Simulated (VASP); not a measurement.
Here is a VASP 6.6.1 calculation.

INCAR

```
SYSTEM = SiAsPb
PREC = Accurate ; ENCUT = 600
EDIFF = 1E-7 ; ISMEAR = -1
SIGMA = 0.1 ; LREAL = .FALSE.
LASPH = .TRUE. ; NELM = 100
ALGO = Normal ; ISIF = 3
LWAVE = .FALSE. ; LCHARG = .FALSE.
GGA = PE ; IBRION = 2
NSW = 60 ; EDIFFG = -0.01
```

The input KPOINTS:

```
Automatic mesh
0
G
  5 5 2
  0 0 0
```

Contents of POSCAR:

```
SiAsPb
1.0
    3.7740220000      0.0000000000      0.0000000000
    0.0000000000      3.7740220000      0.0000000000
    0.0000000000      0.0000000000      8.4745610000
Si As Pb
2 2 2
Direct
    0.0000000000      0.0000000000      0.0000000000
    0.5000000000      0.5000000000      0.0000000000
    0.5000000000      0.0000000000      0.6090000000
    0.0000000000      0.5000000000      0.3910000000
    0.5000000000      0.0000000000      0.2560000000
    0.0000000000      0.5000000000      0.7440000000
```

Potentials or basis: VASP PAW PBE potentials, release 64 (Si, As, Pb_d).

Command:

```sh
$ cat potpaw_PBE.64/Si/POTCAR potpaw_PBE.64/As/POTCAR potpaw_PBE.64/Pb_d/POTCAR > POTCAR
$ mpirun -np 1 vasp_std > vasp.out
```

(1) Predict the space group after relaxing (to 0.1 Å).

(2) What does it give for the relaxed volume?

(3) Estimate the band gap on the k mesh.

## Answers

(1) P4/nmm (No. 129).

(2) 23.38 Å³/atom.

(3) zero (bands 23 and 24 overlap by 2.48 eV).

Caveat: the k points lie up to 0.35 Å⁻¹ apart in the final cell, too coarse for converged energies and pressures of a metal; the volume moved by over 15 % at a fixed basis, so the end points are rough; spin-orbit coupling is left out, which moves the levels of the heavy elements.

Timing: the PBE cell relaxation behind this (6 atoms in its input) took 10 min on one MPI rank of AMD EPYC 9R45 (Zen 5). The host was shared with other jobs, which can slow a run.
